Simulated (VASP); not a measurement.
# Ga4Sb3As (Amm2) in VASP: single point with r2SCAN

Aim: the single point of Ga4Sb3As with r2SCAN.

All numbers are computed with VASP 6.6.1; they aren't measurements. Logs are shortened: lines on timing, memory, paths and dates and some standing lists are left out, and cuts for length are marked.

## 1. The cell of the first run

The structure is orthorhombic, space group Amm2 (No. 38). The conventional cell has a = 4.263 Å, b = 8.521 Å, c = 12.032 Å, α = 90.00°, β = 90.00°, γ = 90.00°. Within 3.3 Å of As (site symmetry mm2) lie 4 Ga at 2.50 to 2.55 Å. Within 3.4 Å of Sb (site symmetry m) lie 4 Ga at 2.61 to 2.67 Å. Within 3.4 Å of Sb (site symmetry mm2) lie 4 Ga at 2.61 to 2.65 Å. Within 3.4 Å of Ga (site symmetry mm2) lie 2 As at 2.55 Å and 2 Sb at 2.67 Å. Within 3.3 Å of Ga (site symmetry m) lie 1 As at 2.50 Å and 3 Sb at 2.64 to 2.65 Å. Ga (site symmetry mm2) has 4 Sb at 2.61 Å within 3.4 Å.

## 2. Single point, r2SCAN

Input file POSCAR:

```
Ga4Sb3As
1.0
    4.2625239654      0.0000000000      0.0000000000
    0.0000000000      4.2603505796      6.0160030849
    0.0000000000     -4.2603505796      6.0160030849
As Sb Ga
1 3 4
Direct
    0.0000000000      0.0000215105      0.0000215105
    0.5000000000      0.0001433446      0.4996258943
    0.5000000000      0.4996258943      0.0001433446
    0.0000000000      0.5006397923      0.5006397923
    0.5000000000      0.8835760496      0.8835760496
    0.0000000000      0.8809965209      0.3601398896
    0.0000000000      0.3601398896      0.8809965209
    0.5000000000      0.3748569982      0.3748569982
```

Input file INCAR.step1:

```
PREC = Accurate
ENCUT = 520
ISMEAR = -1
SIGMA = 0.02
LREAL = F
LASPH = T
NELM = 80
NBANDS = 46
GGA = PE
ALGO = Normal
EDIFF = 1E-4
LWAVE = T
LCHARG = F
```

Input file INCAR.step2:

```
PREC = Accurate
ENCUT = 520
EDIFF = 1E-7
ISMEAR = -1
SIGMA = 0.02
LREAL = F
LASPH = T
NELM = 80
ALGO = Normal
ISIF = 2
LWAVE = F
LCHARG = F
METAGGA = R2SCAN
LMIXTAU = T
NBANDS = 46
ISTART = 1
```

Input file KPOINTS:

```
Automatic mesh
0
Gamma
  6 4 4
```

Potentials or basis: VASP PAW PBE potentials, release 64 (As, Sb, Ga_d).

Run with:

```
$ cat potpaw_PBE.64/As/POTCAR potpaw_PBE.64/Sb/POTCAR potpaw_PBE.64/Ga_d/POTCAR > POTCAR
$ cp INCAR.step1 INCAR
$ mpirun -np 1 vasp_std > vasp.out
$ cp INCAR.step2 INCAR
$ mpirun -np 1 vasp_std > vasp.out
```

OUTCAR:

```text
PREC = Accurate
   ENCUT = 520
   EDIFF = 1E-7
   ISMEAR = -1
   LREAL = F
   LASPH = T
   NELM = 80
   ISIF = 2
   METAGGA = R2SCAN
   ISTART = 1

 ion  position               nearest neighbor table
   1  0.000  0.000  0.000-   6 2.50   7 2.50   5 2.55   5 2.55
   2  0.500  0.000  0.500-   8 2.61   6 2.64   6 2.64   5 2.67
   3  0.500  0.500  0.000-   8 2.61   7 2.64   7 2.64   5 2.67
   4  0.000  0.501  0.501-   8 2.61   8 2.61   6 2.65   7 2.65
   5  0.500  0.884  0.884-   1 2.55   1 2.55   3 2.67   2 2.67
   6  0.000  0.881  0.360-   1 2.50   2 2.64   2 2.64   4 2.65
   7  0.000  0.360  0.881-   1 2.50   3 2.64   3 2.64   4 2.65
   8  0.500  0.375  0.375-   2 2.61   3 2.61   4 2.61   4 2.61

  LATTYP: Found a base centered orthorhombic cell.
 ALAT       =     8.5207011592
 B/A-ratio  =     1.4120910879
 C/A-ratio  =     0.5002550712

  Lattice vectors:

 A1 = (   0.0000000000,   4.2603505796,  -6.0160030849)
 A2 = (   0.0000000000,   4.2603505796,   6.0160030849)
 A3 = (   4.2625239654,   0.0000000000,   0.0000000000)

Analysis of symmetry for initial positions (statically):
=====================================================================
 Subroutine PRICEL returns:
 Original cell was already a primitive cell.

 Routine SETGRP: Setting up the symmetry group for a
 base centered orthorhombic supercell.

 Subroutine GETGRP returns: Found  4 space group operations
 (whereof  4 operations were pure point group operations)
 out of a pool of  8 trial point group operations.

The static configuration has the point symmetry C_2v.

Analysis of symmetry for dynamics (positions and initial velocities):
=====================================================================
 Subroutine PRICEL returns:
 Original cell was already a primitive cell.

 Routine SETGRP: Setting up the symmetry group for a
 base centered orthorhombic supercell.

 Subroutine GETGRP returns: Found  4 space group operations
 (whereof  4 operations were pure point group operations)
 out of a pool of  8 trial point group operations.

The dynamic configuration has the point symmetry C_2v.

 Subroutine INISYM returns: Found  4 space group operations
 (whereof  4 operations are pure point group operations),
 and found     1 'primitive' translations

----------------------------------------------------------------------------------------

                                     Primitive cell

  volume of cell :     218.4994

  direct lattice vectors                    reciprocal lattice vectors
     4.262523965  0.000000000  0.000000000     0.234602787  0.000000000  0.000000000
     0.000000000  4.260350580  6.016003085     0.000000000  0.117361234  0.083111660
     0.000000000 -4.260350580  6.016003085     0.000000000 -0.117361234  0.083111660

  length of vectors
     4.262523965  7.371762352  7.371762352     0.234602787  0.143809621  0.143809621

  position of ions in fractional coordinates (direct lattice)
     0.000000000  0.000021510  0.000021510
     0.500000000  0.000143345  0.499625894
     0.500000000  0.499625894  0.000143345
     0.000000000  0.500639792  0.500639792
     0.500000000  0.883576050  0.883576050
     0.000000000  0.880996521  0.360139890
     0.000000000  0.360139890  0.880996521
     0.500000000  0.374856998  0.374856998

  ion indices of the primitive-cell ions
   primitive index   ion index
                 1           1
                 2           2
                 3           3
                 4           4
                 5           5
                 6           6
                 7           7
                 8           8

----------------------------------------------------------------------------------------

 KPOINTS: Automatic mesh

Automatic generation of k-mesh.
 Grid dimensions read from file:
 generate k-points for:    6    4    4

 Generating k-lattice:

  Cartesian coordinates                     Fractional coordinates (reciprocal lattice)
     0.039100464  0.000000000  0.000000000     0.166666667  0.000000000  0.000000000
     0.000000000  0.029340308  0.020777915     0.000000000  0.250000000  0.000000000
     0.000000000 -0.029340308  0.020777915     0.000000000  0.000000000  0.250000000

  Length of vectors
     0.039100464  0.035952405  0.035952405

  Shift w.r.t. Gamma in fractional coordinates (k-lattice)
     0.000000000  0.000000000  0.000000000

 Subroutine IBZKPT returns following result:
 ===========================================

 Found     28 irreducible k-points:

 Following reciprocal coordinates:
            Coordinates               Weight
  0.000000  0.000000  0.000000      1.000000
  0.166667  0.000000  0.000000      2.000000
  0.333333  0.000000  0.000000      2.000000
  0.500000  0.000000  0.000000      1.000000
  0.000000  0.250000  0.000000      4.000000
  0.166667  0.250000  0.000000      8.000000
[... 16 lines left out ...]
  0.333333 -0.250000  0.250000      4.000000
  0.500000 -0.250000  0.250000      2.000000
 [... further k-points ...]
   k-points           NKPTS =     28   k-points in BZ     NKDIM =     28   number of bands    NBANDS=     46
   number of dos      NEDOS =    301   number of ions     NIONS =      8
   total plane-waves  NPLWV = 100352
   dimension x,y,z NGX =    32 NGY =   56 NGZ =   56
   dimension x,y,z NGXF=    64 NGYF=  112 NGZF=  112
   ions per type =               1   3   4
   NGX,Y,Z   is equivalent  to a cutoff of  12.48, 12.63, 12.63 a.u.
   NGXF,Y,Z  is equivalent  to a cutoff of  24.96, 25.26, 25.26 a.u.
 SYSTEM =  unknown system
   PREC   = accura    normal or accurate (medium, high low for compatibility)
   ISTART =      1    job   : 0-new  1-cont  2-samecut
   ICHARG =      0    charge: 1-file 2-atom 10-const
   ISPIN  =      1    spin polarized calculation?
   LNONCOLLINEAR =      F non collinear calculations
   LSORBIT =      F    spin-orbit coupling
   LASPH  =      T    aspherical Exc in radial PAW
   ENCUT  =  520.0 eV  38.22 Ry    6.18 a.u.   7.93 13.71 13.71*2*pi/ulx,y,z
   NELM   =     80;   NELMIN=  2; NELMDL=  0     # of ELM steps
   EDIFF  = 0.1E-06   stopping-criterion for ELM
   LREAL  =      F    real-space projection
   EDIFFG = 0.1E-05   stopping-criterion for IOM
   NSW    =      0    number of steps for IOM
   IBRION =     -1    ionic relax: 0-MD 1-quasi-New 2-CG
   NFREE  =      0    steps in history (QN), initial steepest desc. (CG)
   ISIF   =      2    stress and relaxation
   ISYM   =      2    0-nonsym 1-usesym 2-fastsym
   POTIM  = 0.5000    time-step for ionic-motion
   TEBEG  =    0.0;   TEEND  =   0.0 temperature during run
   PSTRESS=    0.0 pullay stress
   NELECT =      72.0000    total number of electrons
   NUPDOWN=      -1.0000    fix difference up-down
   EMIN   =  10.00;   EMAX   =-10.00  energy-range for DOS
   EFERMI =   0.00;   METHOD = LEGACY
   ISMEAR =    -1;   SIGMA  =   0.02  broadening in eV -4-tet -1-fermi 0-gaus
   EFERMI_NEDOS =   21; number of points for ismear=-14 and -15
   IALGO  =     38    algorithm
   IMIX   =      4    mixing-type and parameters
     AMIX     =   0.40;   BMIX     =  1.00
     AMIX_MAG =   1.60;   BMIX_MAG =  1.00
  volume/ion in A,a.u.               =      27.31       184.31
  Fermi-wavevector in a.u.,A,eV,Ry     =   1.130756  2.136819 17.396535  1.278609
  Thomas-Fermi vector in A             =   2.267453
   LORBIT       =      0    0 simple, 1 ext, 2 COOP (PROOUT), +10 PAW based schemes
   METAGGA = R2SCAN    functional components
   LHFCALC =     F    Hartree Fock is set to
   AEXX    =    0.0000 exact exchange contribution
   IVDW    =     0    specifies the selected vdW correction
   LEPSILON=     F    determine dielectric tensor
   LRPA    =     F    only Hartree local field effects (RPA)
 non-spin polarized calculation
  energy-cutoff  :      520.00
  volume of cell :      218.50
 maximum number of plane-waves:      5912
 NGX is ok and might be reduce to    32
   NGX = 15   NGY = 27   NGZ = 27

 number of electron      72.0000002 magnetization

 Free energy of the ion-electron system (eV)
  ---------------------------------------------------
  ext. energy  EPLUGINS =         0.00000000
  ---------------------------------------------------
  free energy    TOTEN  =      -139.62573418 eV

  energy without entropy =     -139.62511706  energy(sigma->0) =     -139.62542562

 E-fermi :   4.4913     XC(G=0):  -9.8043

 val. band max:        4.4770700702   @ k =   0.0000   0.0000   0.0000
 cond. band min:       4.5015500818   @ k =   0.0000   0.0000   0.0000
 fundamental gap:      0.0244800116
 Fermi energy:         4.4913008649

 k-point     1 :       0.0000    0.0000    0.0000
  band No.  band energies     occupation
      1     -11.1973      2.00000
      2     -11.1724      2.00000
      3     -11.1497      2.00000
      4     -11.1156      2.00000
      5     -11.1061      2.00000
      6     -11.0659      2.00000
[... 38 lines left out ...]
     45       8.5660      0.00000
     46       8.5670      0.00000

 k-point     2 :       0.1667    0.0000    0.0000
  band No.  band energies     occupation
      1     -11.1969      2.00000
      2     -11.1719      2.00000
      3     -11.1527      2.00000
      4     -11.1142      2.00000
      5     -11.1075      2.00000
      6     -11.0623      2.00000
[... 38 lines left out ...]
     45       8.3651      0.00000
     46       8.7062      0.00000

 k-point     3 :       0.3333    0.0000    0.0000
  band No.  band energies     occupation
      1     -11.2004      2.00000
      2     -11.1710      2.00000
      3     -11.1538      2.00000
      4     -11.1110      2.00000
      5     -11.1104      2.00000
      6     -11.0558      2.00000
[... 38 lines left out ...]
     45       9.5570      0.00000
     46       9.9858      0.00000

 k-point     4 :       0.5000    0.0000    0.0000
  band No.  band energies     occupation
      1     -11.2040      2.00000
      2     -11.1705      2.00000
      3     -11.1525      2.00000
      4     -11.1119      2.00000
      5     -11.1091      2.00000
      6     -11.0525      2.00000
[... 920 lines left out ...]
     45       9.3463      0.00000
     46       9.5470      0.00000

 k-point    23 :       0.3333   -0.2500    0.2500
  band No.  band energies     occupation
      1     -11.2010      2.00000
      2     -11.1719      2.00000
      3     -11.1528      2.00000
      4     -11.1113      2.00000
      5     -11.1106      2.00000
      6     -11.0548      2.00000
[... 38 lines left out ...]
     45       9.5310      0.00000
     46       9.7981      0.00000

 k-point    24 :       0.5000   -0.2500    0.2500
  band No.  band energies     occupation
      1     -11.2050      2.00000
      2     -11.1721      2.00000
      3     -11.1516      2.00000
      4     -11.1123      2.00000
      5     -11.1096      2.00000
      6     -11.0543      2.00000
[... 38 lines left out ...]
     45       9.8926      0.00000
     46      10.2163      0.00000

 [... further k-points ...]
[... 5 lines left out ...]
  --------------------------------------------------------------------------------------
  -------------------------------------------------------------------------------------
  Total        0.0745266      0.1206742      0.1404452      0.0000000      0.0000000      0.0000000
  in kB        0.5464764      0.8848603      1.0298340      0.0000000      0.0000000      0.0000000
  external PRESSURE =       0.8203902 kB  Pullay stress =       0.0000000 kB

 VOLUME and BASIS-vectors are now :
 -----------------------------------------------------------------------------
  energy-cutoff  :      520.00
  volume of cell :      218.50
      direct lattice vectors                 reciprocal lattice vectors
     4.262523965  0.000000000  0.000000000     0.234602787  0.000000000  0.000000000
     0.000000000  4.260350580  6.016003085     0.000000000  0.117361234  0.083111660
     0.000000000 -4.260350580  6.016003085     0.000000000 -0.117361234  0.083111660

 POSITION                                       TOTAL-FORCE (eV/Angst)
 -----------------------------------------------------------------------------------
      0.00000      0.00000      0.00026         0.000000     -0.000000     -0.001337
      2.13126     -2.12797      3.00661         0.000000      0.000190      0.000765
      2.13126      2.12797      3.00661         0.000000     -0.000190      0.000765
      0.00000      0.00000      6.02370         0.000000     -0.000000      0.000503
      2.13126      0.00000     10.63119         0.000000     -0.000000      0.005613
      0.00000      2.21903      7.46668         0.000000      0.005848     -0.006235
      0.00000     -2.21903      7.46668         0.000000     -0.005848     -0.006235
      2.13126      0.00000      4.51028         0.000000     -0.000000      0.006162
 -----------------------------------------------------------------------------------
    total drift:                                0.000000     -0.000000      0.002846

  FREE ENERGIE OF THE ION-ELECTRON SYSTEM (eV)
  ---------------------------------------------------
  free  energy   TOTEN  =      -139.6257341756 eV

  energy  without entropy=     -139.6251170580  energy(sigma->0) =     -139.62542562
```

Run time: 9.6 min. Hardware: 1 thread of Intel Xeon 6975P-C (Granite Rapids), shared host; peak memory 0.49 GiB.

Results:

- Free energy: -139.6257 eV
- Pressure: 0.1 GPa
- Largest force: 0.009 eV/Å
- Band gap on the k mesh: 0.02 eV

Forces in eV/Å, atoms in the order of the input:
```
As   0.000  0.000 -0.001
Sb   0.000  0.000  0.001
Sb   0.000  0.000  0.001
Sb   0.000  0.000  0.001
Ga   0.000  0.000  0.006
Ga   0.000  0.006 -0.006
Ga   0.000 -0.006 -0.006
Ga   0.000  0.000  0.006
```

Caveat: semilocal functionals underestimate gaps, and a narrow one can read as zero; the PAW data sets were made with another functional, which shifts forces and pressure a little; spin-orbit coupling is left out, which moves the levels of the heavy elements. A k mesh can miss the band edges.
